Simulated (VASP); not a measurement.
**GaCuSe2: single point with PBEsol**

Crystal: GaCuSe2.

```
Ga Cu Se
1.0
    -2.80413    2.80413    5.54928
     2.80413   -2.80413    5.54928
     2.80413    2.80413   -5.54928
Ga Cu Se
2 2 4
Direct
  0.50057 0.50154 0.00705
  0.26268 0.75205 0.51324
  0.99197 0.99177 0.99837
  0.76193 0.25888 0.51624
  0.38238 0.37412 0.48970
  0.63019 0.13455 0.00903
  0.87238 0.87552 0.50837
  0.11744 0.62404 0.97843
```

| Item | Value |
| --- | --- |
| Program | VASP 6.6.1 |
| Task | single point |
| Functional | PBEsol |
| Potentials or basis | VASP PAW PBE potentials, release 64 (Ga_d, Cu, Se) |
| Cutoff | 520 eV |
| k mesh | 4 × 4 × 4 |
| Occupations | fermi-dirac, width 0.112 eV |
| Spin | no spin polarisation |

* Pressure: -0.3 GPa
* Largest force: 0.973 eV/Å
* Band gap on the k mesh: 0.13 eV

Forces on the atoms (eV/Å):
```
Ga  -0.251 -0.428  0.680
Ga   0.027 -0.812  0.194
Cu   0.278 -0.028  0.446
Cu  -0.367 -0.058 -0.155
Se  -0.090  0.309 -0.851
Se  -0.208  0.429 -0.331
Se   0.078  0.066  0.638
Se   0.534  0.523 -0.622
```

Stress tensor (GPa, compression positive):
```
-0.32 -1.13  1.25
-1.13 -0.37  0.27
 1.25  0.27 -0.34
```

Levels at points of the mesh, in eV from the valence-band top:
| k point | band 32 | band 33 | band 34 | band 35 | band 36 | band 37 | band 38 | band 39 | band 40 | band 41 |
| --- | --- | --- | --- | --- | --- | --- | --- | --- | --- | --- |
| (0.00, 0.00, 0.00) | -1.76 | -1.66 | -0.12 | -0.10 | 0.00 | 0.13 | 1.80 | 2.07 | 3.74 | 4.05 |
| (0.50, 0.00, 0.00) | -1.53 | -1.36 | -1.26 | -1.24 | -0.55 | 2.02 | 2.50 | 3.12 | 3.86 | 4.02 |
| (0.00, 0.50, 0.00) | -1.52 | -1.32 | -1.27 | -1.18 | -0.60 | 2.00 | 2.53 | 3.06 | 3.90 | 4.09 |
| (0.00, 0.50, 0.50) | -1.52 | -1.42 | -1.23 | -1.20 | -0.59 | 2.09 | 2.41 | 3.13 | 3.97 | 4.07 |
| (0.50, 0.00, 0.50) | -1.51 | -1.45 | -1.29 | -1.07 | -0.63 | 2.13 | 2.46 | 3.17 | 4.03 | 4.11 |
| (0.50, 0.50, 0.00) | -1.31 | -0.94 | -0.85 | -0.50 | -0.46 | 0.89 | 1.07 | 3.24 | 3.34 | 4.57 |
| (0.00, 0.00, 0.50) | -1.40 | -0.89 | -0.84 | -0.60 | -0.48 | 1.03 | 1.15 | 3.17 | 3.32 | 4.44 |
| (0.50, 0.50, 0.50) | -1.40 | -1.28 | -1.25 | -1.01 | -0.92 | 1.55 | 1.71 | 1.81 | 1.95 | 2.74 |

Wall time 4.3 min on 1 thread of Intel(R) Xeon(R) 6975P-C (Granite Rapids) (shared host), peak memory 0.57 GiB.

Caveat: the smearing spreads over this small gap; the atoms stand as in a frame of molecular dynamics; semilocal functionals underestimate gaps, and a narrow one can read as zero; the PAW data sets were made with another functional, which shifts forces and pressure a little.
